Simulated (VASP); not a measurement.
# HfTi2S4 (I4/mmm) in VASP: relaxation of cell and atoms with PBE

Aim: the relaxation of cell and atoms of HfTi2S4 with PBE.

Program: VASP 6.6.1. These are calculated values, not measurements. Logs are shortened: lines on timing, memory, paths and dates and some standing lists are left out, and cuts for length are marked.

### Step 1. The cell of the first run

Symmetry: I4/mmm, No. 139, tetragonal system. Conventional cell: a = 7.027 Å, b = 7.027 Å, c = 5.595 Å, α = 90.00°, β = 90.00°, γ = 90.00°. Hf (site symmetry 4/mmm) has 12 S at 3.04 to 3.40 Å and 8 Ti at 3.78 Å within 4.0 Å. Ti (site symmetry -4m2) has 2 Ti at 2.80 Å and 8 S at 2.90 Å and 4 Hf at 3.78 Å within 3.8 Å. Within 3.6 Å of S (site symmetry m2m) lie 4 S at 2.73 to 3.01 Å and 4 Ti at 2.90 Å and 3 Hf at 3.04 to 3.40 Å.

The cell was generated, and may not be a known phase.

### Step 2. Relaxation of cell and atoms, PBE, collinear spin

File INCAR:

```
SYSTEM = HfTi2S4
PREC     = Accurate       ! precision mode
ENCUT    = 500            ! plane-wave cutoff, eV
EDIFF    = 1E-7           ! SCF threshold, eV
ISMEAR   = 0              ! smearing method
SIGMA    = 0.15           ! smearing width, eV
LREAL    = .FALSE.        ! projectors in reciprocal space
LASPH    = .TRUE.         ! aspherical terms in the spheres
NELM     = 200            ! most SCF steps
ALGO     = Normal         ! electronic algorithm
ISIF     = 3              ! what is computed and relaxed
LWAVE    = .FALSE.        ! write WAVECAR
LCHARG   = .FALSE.        ! write CHGCAR
ISPIN    = 2              ! spin polarisation
MAGMOM   = 0 1 1 0 0 0 0  ! initial moments
LORBIT   = 11             ! projections on sites
LMAXMIX  = 4              ! l up to which the mixer works
GGA      = PE             ! functional
IBRION   = 2              ! ionic algorithm
NSW      = 36             ! ionic steps
EDIFFG   = -0.08          ! ionic threshold
GGA_COMPAT= .FALSE.      
NELMIN   = 4
```

File KPOINTS:

```
regular mesh
0
G
  3 3 3
  0 0 0
```

File POSCAR:

```
HfTi2S4
1.0
   -3.5133986200      3.5133986200      2.7975590600
    3.5133986200     -3.5133986200      2.7975590600
    3.5133986200      3.5133986200     -2.7975590600
Hf Ti S
1 2 4
Direct
    0.0000000000      0.0000000000      0.0000000000
    0.7500000000      0.2500000000      0.5000000000
    0.2500000000      0.7500000000      0.5000000000
    0.3058171300      0.3058171300      0.6116342500
    0.6941828700      0.6941828700      0.3883657500
    0.3058171300      0.6941828700      0.0000000000
    0.6941828700      0.3058171300      0.0000000000
```

Potentials or basis: VASP PAW PBE potentials, release 64 (Hf_pv, Ti_sv, S).

The run is started by

```sh
cat potpaw_PBE.64/Hf_pv/POTCAR potpaw_PBE.64/Ti_sv/POTCAR potpaw_PBE.64/S/POTCAR > POTCAR
mpirun -np 1 vasp_std > vasp.out
```

OUTCAR:

```text
SYSTEM = HfTi2S4
   PREC = Accurate
   ENCUT = 500
   EDIFF = 1E-7
   ISMEAR = 0
   LREAL = .FALSE.
   LASPH = .TRUE.
   NELM = 200
   ISIF = 3
   ISPIN = 2
   LORBIT = 11
   GGA = PE
   IBRION = 2
   NSW = 36
   EDIFFG = -0.08
   NELMIN = 4

 ion  position               nearest neighbor table
   1  0.000  0.000  0.000-   4 3.04   5 3.04   7 3.04   6 3.04
   2  0.750  0.250  0.500-   3 2.80   3 2.80
   3  0.250  0.750  0.500-   2 2.80   2 2.80
   4  0.306  0.306  0.612-   6 2.73   7 2.73   1 3.04
   5  0.694  0.694  0.388-   6 2.73   7 2.73   1 3.04
   6  0.306  0.694  0.000-   4 2.73   5 2.73   1 3.04
   7  0.694  0.306  0.000-   4 2.73   5 2.73   1 3.04

  LATTYP: Found a body centered tetragonal cell.
 ALAT       =     7.0267972400
 C/A-ratio  =     0.7962543857

  Lattice vectors:

 A1 = (  -3.5133986200,   3.5133986200,   2.7975590600)
 A2 = (   3.5133986200,  -3.5133986200,   2.7975590600)
 A3 = (   3.5133986200,   3.5133986200,  -2.7975590600)

Analysis of symmetry for initial positions (statically):
=====================================================================
 Subroutine PRICEL returns:
 Original cell was already a primitive cell.

 Routine SETGRP: Setting up the symmetry group for a
 body centered tetragonal supercell.

 Subroutine GETGRP returns: Found 16 space group operations
 (whereof 16 operations were pure point group operations)
 out of a pool of 16 trial point group operations.

The static configuration has the point symmetry D_4h.

Analysis of symmetry for dynamics (positions and initial velocities):
=====================================================================
 Subroutine PRICEL returns:
 Original cell was already a primitive cell.

 Routine SETGRP: Setting up the symmetry group for a
 body centered tetragonal supercell.

 Subroutine GETGRP returns: Found 16 space group operations
 (whereof 16 operations were pure point group operations)
 out of a pool of 16 trial point group operations.

The dynamic configuration has the point symmetry D_4h.

Analysis of structural, dynamic, and magnetic symmetry:
=====================================================================
 Subroutine PRICEL returns:
 Original cell was already a primitive cell.

 Routine SETGRP: Setting up the symmetry group for a
 body centered tetragonal supercell.

 Subroutine GETGRP returns: Found 16 space group operations
 (whereof 16 operations were pure point group operations)
 out of a pool of 16 trial point group operations.
[... 128 lines left out ...]
 maximum number of plane-waves:      3517
 NGX is ok and might be reduce to    42
   NGX = 21   NGY = 21   NGZ = 21

--------------------------------------- Ionic step        1  -------------------------------------------

 number of electron      57.9999991 magnetization       0.5647466

 Free energy of the ion-electron system (eV)
  ---------------------------------------------------
  ext. energy  EPLUGINS =         0.00000000
  ---------------------------------------------------
  free energy    TOTEN  =       -43.25855685 eV

  energy without entropy =      -43.18366984  energy(sigma->0) =      -43.22111334

------------------------ aborting loop because EDIFF is reached ----------------------------------------

  FORCE on cell =-STRESS in cart. coord.  units (eV):
  Direction    XX          YY          ZZ          XY          YZ          ZX
  --------------------------------------------------------------------------------------
  -------------------------------------------------------------------------------------
  Total      -15.0541698    -15.0541698     -7.6700910      0.0000000     -0.0000000      0.0000000
  in kB     -174.6116781   -174.6116781    -88.9645505      0.0000000     -0.0000000      0.0000000
  external PRESSURE =    -146.0626356 kB  Pullay stress =       0.0000000 kB
[... 108 lines left out ...]
  FREE ENERGIE OF THE ION-ELECTRON SYSTEM (eV)
  ---------------------------------------------------
  free  energy   TOTEN  =       -45.4041653394 eV

  energy  without entropy=      -45.3313273316  energy(sigma->0) =      -45.36774634

[... ionic steps 4 to 10 ...]

--------------------------------------- Ionic step       11  -------------------------------------------

 number of electron      58.0000001 magnetization       0.0001546

------------------------ aborting loop because EDIFF is reached ----------------------------------------
[... 77 lines left out ...]
--------------------------------------- Ionic step       13  -------------------------------------------

 number of electron      58.0000002 magnetization       0.0009816

 Free energy of the ion-electron system (eV)
  ---------------------------------------------------
  ext. energy  EPLUGINS =         0.00000000
  ---------------------------------------------------
  free energy    TOTEN  =       -47.29710689 eV

  energy without entropy =      -47.22188123  energy(sigma->0) =      -47.25949406

 E-fermi :   7.4335     XC(G=0): -10.8282

 val. band max:        7.4150448139   @ k =  -0.3333   0.3333   0.0000
 cond. band min:       7.4643554871   @ k =   0.3333   0.3333   0.0000
 fundamental gap:      0.0493106732
 Fermi energy:         7.4335457431

 spin component 1

 k-point     1 :       0.0000    0.0000    0.0000
  band No.  band energies     occupation
      1     -50.3557      1.00000
      2     -50.3348      1.00000
      3     -26.6475      1.00000
      4     -26.6435      1.00000
      5     -26.6435      1.00000
      6     -26.6213      1.00000
[... 217 lines left out ...]
     34       8.9053      0.00000
     35       9.0087      0.00000
 Fermi energy:         7.4335457431

 spin component 2

 k-point     1 :       0.0000    0.0000    0.0000
  band No.  band energies     occupation
      1     -50.3553      1.00000
      2     -50.3345      1.00000
      3     -26.6473      1.00000
      4     -26.6431      1.00000
      5     -26.6431      1.00000
      6     -26.6208      1.00000
[... 251 lines left out ...]
  FREE ENERGIE OF THE ION-ELECTRON SYSTEM (eV)
  ---------------------------------------------------
  free  energy   TOTEN  =       -47.2971068903 eV

  energy  without entropy=      -47.2218812288  energy(sigma->0) =      -47.25949406

 reached required accuracy - stopping structural energy minimisation

 total charge

# of ion       s       p       d       tot
------------------------------------------
    1        0.306   6.518   1.576   8.400
    2        2.121   6.057   1.885  10.062
    3        2.121   6.057   1.885  10.062
    4        1.352   2.387   0.000   3.740
    5        1.352   2.387   0.000   3.740
    6        1.352   2.387   0.000   3.740
    7        1.352   2.387   0.000   3.740
--------------------------------------------------
tot          9.957  28.181   5.345  43.483

 magnetization (x)

# of ion       s       p       d       tot
------------------------------------------
    1        0.000   0.000   0.000   0.000
    2        0.000   0.000   0.000   0.000
    3        0.000   0.000   0.000   0.000
    4       -0.000   0.000   0.000   0.000
    5       -0.000   0.000   0.000   0.000
    6       -0.000   0.000   0.000   0.000
    7       -0.000   0.000   0.000   0.000
--------------------------------------------------
tot          0.000   0.000   0.001   0.001
```

OSZICAR:

```text
N       E                     dE             d eps       ncg     rms          rms(c)
DAV:   1     0.575837268278E+03    0.57584E+03   -0.27751E+04   848   0.163E+03
DAV:   2     0.425256178662E+02   -0.53331E+03   -0.52343E+03   863   0.460E+02
[... 191 lines left out ...]
DAV:   4    -0.472976991141E+02    0.13167E-02   -0.11510E-02  1215   0.481E-01    0.235E-01
DAV:   5    -0.472971230759E+02    0.57604E-03   -0.30620E-03  1256   0.300E-01    0.781E-02
DAV:   6    -0.472971108351E+02    0.12241E-04   -0.20245E-04  1165   0.728E-02    0.412E-02
DAV:   7    -0.472971071482E+02    0.36869E-05   -0.14822E-05  1326   0.215E-02    0.962E-03
DAV:   8    -0.472971069735E+02    0.17475E-06   -0.75537E-07  1053   0.444E-03    0.275E-03
DAV:   9    -0.472971068903E+02    0.83189E-07   -0.23838E-07   780   0.245E-03
  13 F= -.47297107E+02 E0= -.47259494E+02  d E =-.122053E-01  mag=     0.0011
```

Run time: 15 min. Hardware: 1 thread of Oxide Virtual Turin-like, shared host; peak memory 0.32 GiB.

Results:

- Free energy: -47.2971 eV
- Relaxed volume: 17.97 Å³/atom
- Relaxed cell: a = 5.469 Å, b = 5.469 Å, c = 5.469 Å, α = 108.41°, β = 108.41°, γ = 111.62°
- Space group after relaxing (to 0.1 Å): I4/mmm (No. 139)
- Energy gained by relaxing: 576.9 meV/atom
- Ionic steps: 13
- Pressure after relaxing: -0.2 GPa
- Largest force after relaxing: 0.056 eV/Å
- Band gap on the k mesh: zero (filled and empty bands overlap)
- Net moment: 0.00 μB per cell
- Valence electrons inside the program's atomic spheres: Hf 8.40; Ti 10.06; S 3.74

Forces on the atoms (eV/Å):
```
Hf   0.000  0.000  0.000
Ti   0.000  0.000  0.000
Ti   0.000  0.000  0.000
S    0.040  0.040  0.000
S   -0.040 -0.040  0.000
S   -0.040  0.040  0.000
S    0.040 -0.040  0.000
```

The path:
```csv
step,energy change (eV),largest force (eV/Å),pressure (GPa),volume (Å³)
1,0.0000,1.8653,-14.61,138.13
2,-2.0874,1.7978,9.64,105.09
3,-2.1456,1.9035,4.62,108.72
4,-2.9547,1.0729,7.73,109.07
5,-2.1039,4.2738,26.81,109.31
6,-3.2361,0.5723,10.00,109.19
7,-3.3572,0.4831,15.11,109.29
8,-3.7538,0.9846,9.71,116.06
9,-3.8047,1.3912,7.17,120.48
10,-4.0136,0.4395,1.58,124.32
11,-4.0263,0.1688,-0.04,125.61
12,-4.0321,0.1382,-0.09,125.67
13,-4.0386,0.0560,-0.21,125.82
```

Final structure:
```cif
data_structure
_symmetry_space_group_name_H-M 'P 1'
_symmetry_Int_Tables_number 1
_cell_length_a 5.4695
_cell_length_b 5.4695
_cell_length_c 5.4695
_cell_angle_alpha 108.406
_cell_angle_beta 108.406
_cell_angle_gamma 111.624
_cell_volume 125.82
loop_
_atom_site_label
_atom_site_type_symbol
_atom_site_fract_x
_atom_site_fract_y
_atom_site_fract_z
_atom_site_occupancy
Hf1 Hf 0.00000 0.00000 0.00000 1
Ti1 Ti 0.75000 0.25000 0.50000 1
Ti2 Ti 0.25000 0.75000 0.50000 1
S1 S 0.26777 0.26777 0.53555 1
S2 S 0.73223 0.73223 0.46445 1
S3 S 0.26777 0.73223 0.00000 1
S4 S 0.73223 0.26777 0.00000 1
```

Caveat: the k points lie up to 0.47 Å⁻¹ apart in the final cell; spin-orbit coupling is left out, which moves the levels of the heavy elements; the relaxation stopped at a loose force limit of 0.08 eV/Å, so its end isn't a converged minimum.

The gap in the log of VASP goes by the Fermi energy; the results here count the filled bands.